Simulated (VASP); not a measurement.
# Mg in VASP: single point with PBEsol+D4

Aim: the single point of Mg with PBEsol+D4.

Everything below comes from runs of VASP 6.6.1. Logs are shortened: lines on timing, memory, paths and dates and some standing lists are left out, and cuts for length are marked.

### Step 1. The cell of the first run

The cell holds a slab with vacuum, 3 atoms: a = 3.166 Å, b = 3.166 Å, c = 25.397 Å, α = 90.00°, β = 90.00°, γ = 120.00°.

### Step 2. Single point, PBEsol+D4

INCAR

```
ALGO = Normal ; DIPOL = 0.5 0.5 0.373
EDIFF = 1E-6 ; ENCUT = 520
GGA = PS ; GGA_COMPAT = F
IDIPOL = 3 ; ISIF = 2
ISMEAR = 1 ; IVDW = 13
LASPH = T ; LCHARG = F
LDIPOL = T ; LREAL = F
LWAVE = F ; NBANDS = 10
NELM = 120 ; NELMDL = -8
PREC = Accurate ; SIGMA = 0.1
```

KPOINTS

```
k-points
0
Gamma
  12 12 1
```

POSCAR

```
Mg
1.0
    3.1656574208      0.0000000000      0.0000000000
   -1.5828287104      2.7415397461      0.0000000000
    0.0000000000      0.0000000000     25.3967271206
Mg
3
Direct
    0.6666666667      0.3333333333      0.2756260666
    0.3333333333      0.6666666667      0.3739976094
    0.6666666667      0.3333333333      0.4707722093
```

Potentials or basis: VASP PAW PBE potentials, release 64 (Mg).

Run with:

```sh
$ cat potpaw_PBE.64/Mg/POTCAR > POTCAR
$ mpirun -np 1 vasp_std > vasp.out
```

OUTCAR:

```text
EDIFF = 1E-6
   ENCUT = 520
   GGA = PS
   ISIF = 2
   ISMEAR = 1
   IVDW = 13
   LASPH = T
   LREAL = F
   NELM = 120
   NELMDL = -8
   PREC = Accurate

 ion  position               nearest neighbor table
   1  0.667  0.333  0.276-   2 3.10   2 3.10   2 3.10
   2  0.333  0.667  0.374-   3 3.06   3 3.06   3 3.06   1 3.10   1 3.10   1 3.10
   3  0.667  0.333  0.471-   2 3.06   2 3.06   2 3.06

  LATTYP: Found a hexagonal cell.
 ALAT       =     3.1656574208
 C/A-ratio  =     8.0225759597

  Lattice vectors:

 A1 = (   3.1656574208,   0.0000000000,   0.0000000000)
 A2 = (  -1.5828287104,   2.7415397461,   0.0000000000)
 A3 = (   0.0000000000,   0.0000000000,  25.3967271206)

Analysis of symmetry for initial positions (statically):
=====================================================================
 Subroutine PRICEL returns:
 Original cell was already a primitive cell.

 Routine SETGRP: Setting up the symmetry group for a
 hexagonal supercell.

 Subroutine GETGRP returns: Found  6 space group operations
 (whereof  6 operations were pure point group operations)
 out of a pool of 24 trial point group operations.

The static configuration has the point symmetry C_3v.

Analysis of symmetry for dynamics (positions and initial velocities):
=====================================================================
 Subroutine PRICEL returns:
 Original cell was already a primitive cell.

 Routine SETGRP: Setting up the symmetry group for a
 hexagonal supercell.

 Subroutine GETGRP returns: Found  6 space group operations
 (whereof  6 operations were pure point group operations)
 out of a pool of 24 trial point group operations.

The dynamic configuration has the point symmetry C_3v.

 Subroutine INISYM returns: Found  6 space group operations
 (whereof  6 operations are pure point group operations),
 and found     1 'primitive' translations

----------------------------------------------------------------------------------------

                                     Primitive cell

  volume of cell :     220.4125

  direct lattice vectors                    reciprocal lattice vectors
     3.165657421  0.000000000  0.000000000     0.315890151  0.182379264  0.000000000
    -1.582828710  2.741539746  0.000000000     0.000000000  0.364758527  0.000000000
     0.000000000  0.000000000 25.396727121     0.000000000  0.000000000  0.039375152

  length of vectors
     3.165657421  3.165657421 25.396727121     0.364758527  0.364758527  0.039375152

  position of ions in fractional coordinates (direct lattice)
     0.666666667  0.333333333  0.275626067
     0.333333333  0.666666667  0.373997609
     0.666666667  0.333333333  0.470772209

  ion indices of the primitive-cell ions
   primitive index   ion index
                 1           1
                 2           2
                 3           3

----------------------------------------------------------------------------------------

 KPOINTS: k-points

Automatic generation of k-mesh.
 Grid dimensions read from file:
 generate k-points for:   12   12    1

 Generating k-lattice:

  Cartesian coordinates                     Fractional coordinates (reciprocal lattice)
     0.026324179  0.015198272  0.000000000     0.083333333  0.000000000  0.000000000
     0.000000000  0.030396544  0.000000000     0.000000000  0.083333333  0.000000000
     0.000000000  0.000000000  0.039375152     0.000000000  0.000000000  1.000000000

  Length of vectors
     0.030396544  0.030396544  0.039375152

  Shift w.r.t. Gamma in fractional coordinates (k-lattice)
     0.000000000  0.000000000  0.000000000

 Subroutine IBZKPT returns following result:
 ===========================================

 Found     19 irreducible k-points:

 Following reciprocal coordinates:
            Coordinates               Weight
  0.000000  0.000000  0.000000      1.000000
  0.083333 -0.000000  0.000000      6.000000
  0.166667 -0.000000  0.000000      6.000000
  0.250000 -0.000000  0.000000      6.000000
  0.333333 -0.000000  0.000000      6.000000
  0.416667 -0.000000  0.000000      6.000000
[... 11 lines left out ...]
  0.333333  0.250000  0.000000     12.000000
  0.333333  0.333333  0.000000      2.000000
   k-points           NKPTS =     19   k-points in BZ     NKDIM =     19   number of bands    NBANDS=     10
   number of dos      NEDOS =    301   number of ions     NIONS =      3
   total plane-waves  NPLWV = 110592
   dimension x,y,z NGX =    24 NGY =   24 NGZ =  192
   dimension x,y,z NGXF=    48 NGYF=   48 NGZF=  384
   ions per type =               3
   NGX,Y,Z   is equivalent  to a cutoff of  12.60, 12.60, 12.57 a.u.
   NGXF,Y,Z  is equivalent  to a cutoff of  25.21, 25.21, 25.14 a.u.
 SYSTEM =  unknown system
   PREC   = accura    normal or accurate (medium, high low for compatibility)
   ISTART =      0    job   : 0-new  1-cont  2-samecut
   ICHARG =      2    charge: 1-file 2-atom 10-const
   ISPIN  =      1    spin polarized calculation?
   LNONCOLLINEAR =      F non collinear calculations
   LSORBIT =      F    spin-orbit coupling
   LASPH  =      T    aspherical Exc in radial PAW
   ENCUT  =  520.0 eV  38.22 Ry    6.18 a.u.   5.89  5.89 47.22*2*pi/ulx,y,z
   NELM   =    120;   NELMIN=  2; NELMDL= -8     # of ELM steps
   EDIFF  = 0.1E-05   stopping-criterion for ELM
   LREAL  =      F    real-space projection
   EDIFFG = 0.1E-04   stopping-criterion for IOM
   NSW    =      0    number of steps for IOM
   IBRION =     -1    ionic relax: 0-MD 1-quasi-New 2-CG
   NFREE  =      0    steps in history (QN), initial steepest desc. (CG)
   ISIF   =      2    stress and relaxation
   ISYM   =      2    0-nonsym 1-usesym 2-fastsym
   POTIM  = 0.5000    time-step for ionic-motion
   TEBEG  =    0.0;   TEEND  =   0.0 temperature during run
   PSTRESS=    0.0 pullay stress
   NELECT =       6.0000    total number of electrons
   NUPDOWN=      -1.0000    fix difference up-down
   EMIN   =  10.00;   EMAX   =-10.00  energy-range for DOS
   EFERMI =   0.00;   METHOD = LEGACY
   ISMEAR =     1;   SIGMA  =   0.10  broadening in eV -4-tet -1-fermi 0-gaus
   EFERMI_NEDOS =   21; number of points for ismear=-14 and -15
   IALGO  =     38    algorithm
   IMIX   =      4    mixing-type and parameters
     AMIX     =   0.40;   BMIX     =  1.00
     AMIX_MAG =   1.60;   BMIX_MAG =  1.00
  volume/ion in A,a.u.               =      73.47       495.81
  Fermi-wavevector in a.u.,A,eV,Ry     =   0.492470  0.930633  3.299777  0.242527
  Thomas-Fermi vector in A             =   1.496387
   LORBIT       =      0    0 simple, 1 ext, 2 COOP (PROOUT), +10 PAW based schemes
   GGA     = PS    functional components
   LHFCALC =     F    Hartree Fock is set to
   AEXX    =    0.0000 exact exchange contribution
   IVDW    =    13    specifies the selected vdW correction
   LEPSILON=     F    determine dielectric tensor
   LRPA    =     F    only Hartree local field effects (RPA)
 non-spin polarized calculation
 Methfessel and Paxton  Order N= 1 SIGMA  =   0.10
  energy-cutoff  :      520.00
  volume of cell :      220.41
 maximum number of plane-waves:      5968
 NGX is ok and might be reduce to    24

 dipolmoment           0.000000      0.000000     -0.000078 electrons x Angstroem

 number of electron       6.0000000 magnetization

 dipolmoment           0.000000      0.000000      0.000048 electrons x Angstroem

 Free energy of the ion-electron system (eV)
  ---------------------------------------------------
  ext. energy  EPLUGINS =         0.00000000
  ---------------------------------------------------
  free energy    TOTEN  =        -4.44293436 eV

  energy without entropy =       -4.44352519  energy(sigma->0) =       -4.44313130

 E-fermi :  -1.8307     XC(G=0):  -3.2840

 val. band max:       -1.8628915787   @ k =   0.3333   0.3333   0.0000
 cond. band min:      -1.7922141434   @ k =   0.5000  -0.0000   0.0000
 fundamental gap:      0.0706774353
 Fermi energy:        -1.8307452356

 k-point     1 :       0.0000    0.0000    0.0000
  band No.  band energies     occupation
      1      -8.4025      2.00000
      2      -6.9958      2.00000
      3      -4.7553      2.00000
      4      -2.5544      2.00000
      5       0.1041     -0.00000
      6       1.5255      0.00000
      7       1.9386      0.00000
      8       2.7663      0.00000
      9       2.7799      0.00000
     10       4.4416      0.00000

 k-point     2 :       0.0833   -0.0000    0.0000
  band No.  band energies     occupation
      1      -8.2637      2.00000
      2      -6.8582      2.00000
      3      -4.6187      2.00000
      4      -2.4245      2.00000
      5       0.2354      0.00000
      6       1.6612      0.00000
      7       2.0761      0.00000
      8       2.9013      0.00000
      9       2.9153      0.00000
     10       4.5711      0.00000

 k-point     3 :       0.1667   -0.0000    0.0000
  band No.  band energies     occupation
      1      -7.8484      2.00000
      2      -6.4468      2.00000
      3      -4.2107      2.00000
      4      -2.0348      2.01398
      5       0.6222      0.00000
      6       2.0659      0.00000
      7       2.4867      0.00000
      8       3.2990      0.00000
      9       3.3162      0.00000
     10       4.7665      0.00000

 k-point     4 :       0.2500   -0.0000    0.0000
  band No.  band energies     occupation
      1      -7.1606      2.00000
      2      -5.7657      2.00000
      3      -3.5383      2.00000
      4      -1.3853     -0.00000
      5       1.1817      0.00000
      6       2.5178      0.00000
      7       2.7031      0.00000
      8       3.2030      0.00000
      9       3.5942      0.00000
     10       4.0152      0.00000

 k-point     5 :       0.3333   -0.0000    0.0000
  band No.  band energies     occupation
      1      -6.2066      2.00000
      2      -4.8223      2.00000
      3      -2.6242      2.00000
      4      -0.4777     -0.00000
      5       0.1624     -0.00000
      6       1.4895      0.00000
      7       2.3228      0.00000
      8       3.6649      0.00000
      9       3.7356      0.00000
     10       4.1494      0.00000

 k-point     6 :       0.4167   -0.0000    0.0000
  band No.  band energies     occupation
      1      -4.9965      2.00000
      2      -3.6334      2.00000
      3      -2.0338      2.01447
      4      -1.1326     -0.00000
      5      -0.4128     -0.00000
      6       0.7047      0.00000
      7       1.7666      0.00000
      8       3.4541      0.00000
      9       3.8306      0.00000
     10       4.9275      0.00000
[... 118 lines left out ...]
 k-point    16 :       0.4167    0.1667    0.0000
  band No.  band energies     occupation
      1      -3.2216      2.00000
      2      -3.0897      2.00000
      3      -2.1099      2.00057
      4      -1.4053     -0.00000
      5       0.3511      0.00000
      6       0.4071      0.00000
      7       1.9458      0.00000
      8       2.3677      0.00000
      9       2.6294      0.00000
     10       3.0821      0.00000

 k-point    17 :       0.2500    0.2500    0.0000
  band No.  band energies     occupation
      1      -4.7296      2.00000
      2      -3.3681      2.00000
      3      -1.3256     -0.00000
      4      -0.0932     -0.00000
      5       0.2973      0.00000
      6       0.8578      0.00000
      7       1.0430      0.00000
      8       1.9210      0.00000
      9       3.2208      0.00000
     10       3.9678      0.00000

 k-point    18 :       0.3333    0.2500    0.0000
  band No.  band energies     occupation
      1      -3.4152      2.00000
      2      -2.1107      2.00055
      3      -1.8909      1.84143
      4      -0.5144     -0.00000
      5      -0.4625     -0.00000
      6       0.4824      0.00000
      7       1.3317      0.00000
      8       2.0146      0.00000
      9       2.2721      0.00000
     10       3.5034      0.00000

 k-point    19 :       0.3333    0.3333    0.0000
  band No.  band energies     occupation
      1      -2.0859      2.00184
      2      -2.0559      2.00653
      3      -1.8629      1.51418
      4      -1.1096     -0.00000
      5      -0.7926     -0.00000
      6       0.3105      0.00000
      7       1.2629      0.00000
      8       2.1199      0.00000
      9       2.1221      0.00000
     10       3.4136      0.00000

------------------------ aborting loop because EDIFF is reached ----------------------------------------

 vacuum level on the upper side and lower side of the slab       (xc-potential included)        -0.006        -0.007

  DFT-D4 for vdW energy calculation

  Edisp (eV):   -0.14893

  FORCE on cell =-STRESS in cart. coord.  units (eV):
  Direction    XX          YY          ZZ          XY          YZ          ZX
  --------------------------------------------------------------------------------------
  -------------------------------------------------------------------------------------
  Total      -0.59124    -0.59124     0.87236     0.00000     0.00000     0.00000
  in kB      -4.29776    -4.29776     6.34120     0.00000     0.00000     0.00000
  external pressure =       -0.75 kB  Pullay stress =        0.00 kB

 VOLUME and BASIS-vectors are now :
 -----------------------------------------------------------------------------
  energy-cutoff  :      520.00
  volume of cell :      220.41
      direct lattice vectors                 reciprocal lattice vectors
     3.165657421  0.000000000  0.000000000     0.315890151  0.182379264  0.000000000
    -1.582828710  2.741539746  0.000000000     0.000000000  0.364758527  0.000000000
     0.000000000  0.000000000 25.396727121     0.000000000  0.000000000  0.039375152

 POSITION                                       TOTAL-FORCE (eV/Angst)
 -----------------------------------------------------------------------------------
      1.58283      0.91385      7.00000        -0.000000      0.000000     -0.141083
     -0.00000      1.82769      9.49832         0.000000     -0.000000     -0.071351
      1.58283      0.91385     11.95607        -0.000000      0.000000      0.212435
 -----------------------------------------------------------------------------------
    total drift:                               -0.000000     -0.000000     -0.000000

  FREE ENERGIE OF THE ION-ELECTRON SYSTEM (eV)
  ---------------------------------------------------
  free  energy   TOTEN  =        -4.5918635865 eV

  energy  without entropy=       -4.5924544116  energy(sigma->0) =       -4.59206053

 vacuum level on the upper side and lower side of the slab         2.014         2.013
```

Wall time 58 s (1 thread of Intel Xeon 8481C, shared host); peak memory 0.32 GiB.

Results:

```
Free energy                : -4.5919 eV
Largest force              : 0.212 eV/Å
Band gap on the k mesh     : zero (bands 3 and 4 overlap by 1.23 eV)
Dispersion energy per atom : -0.050 eV
```

Forces on the atoms (eV/Å):
```
Mg   0.000  0.000 -0.141
Mg   0.000  0.000 -0.071
Mg   0.000  0.000  0.212
```

Levels at points of the mesh, in eV from the Fermi level:
| k point | band 1 | band 2 | band 3 | band 4 | band 5 | band 6 | band 7 |
| --- | --- | --- | --- | --- | --- | --- | --- |
| (0.00, 0.00, 0.00) | -6.57 | -5.17 | -2.92 | -0.72 | 1.93 | 3.36 | 3.77 |
| (0.50, 0.00, 0.00) | -1.78 | -1.65 | -0.66 | 0.04 | 1.81 | 2.09 | 3.84 |

Caveat: the PAW data sets were made with another functional, which shifts forces and pressure a little.

The gap in the log of VASP goes by the Fermi energy; the results here count the filled bands.